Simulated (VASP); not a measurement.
A run of VASP 6.6.1:

File INCAR:

```
SYSTEM = WS3
PREC = Accurate
ENCUT = 500
EDIFF = 1E-6
ISMEAR = 0
SIGMA = 0.15
LREAL = .False.
LASPH = .True.
NELM = 120
ALGO = Normal
ISIF = 2
LWAVE = .False.
LCHARG = .False.
GGA = PE
NBANDS = 24
GGA_COMPAT = .False.
```

KPOINTS

```
Automatic mesh
0
Gamma
  4 4 4
  0 0 0
```

The input POSCAR:

```
WS3
1.0
   -2.4971651684      2.4971651684      2.4971651684
    2.4971651684     -2.4971651684      2.4971651684
    2.4971651684      2.4971651684     -2.4971651684
W S
1 3
Direct
    0.0000000000      0.0000000000      0.0000000000
    0.0000000000      0.5000000000      0.5000000000
    0.5000000000      0.0000000000      0.5000000000
    0.5000000000      0.5000000000      0.0000000000
```

Potentials or basis: VASP PAW PBE potentials, release 64 (W_sv, S).

Run with:

```bash
$ cat potpaw_PBE.64/W_sv/POTCAR potpaw_PBE.64/S/POTCAR > POTCAR
$ mpirun -np 1 vasp_std > vasp.out
```

Hardware: 1 thread of Intel Xeon 8259CL (shared host).

How long does it take, and how much memory?

Run time: 22 s on 1 thread of Intel Xeon 8259CL, on a shared host, peak memory 0.18 GiB. Counts: scf iterations 14, k points 8.
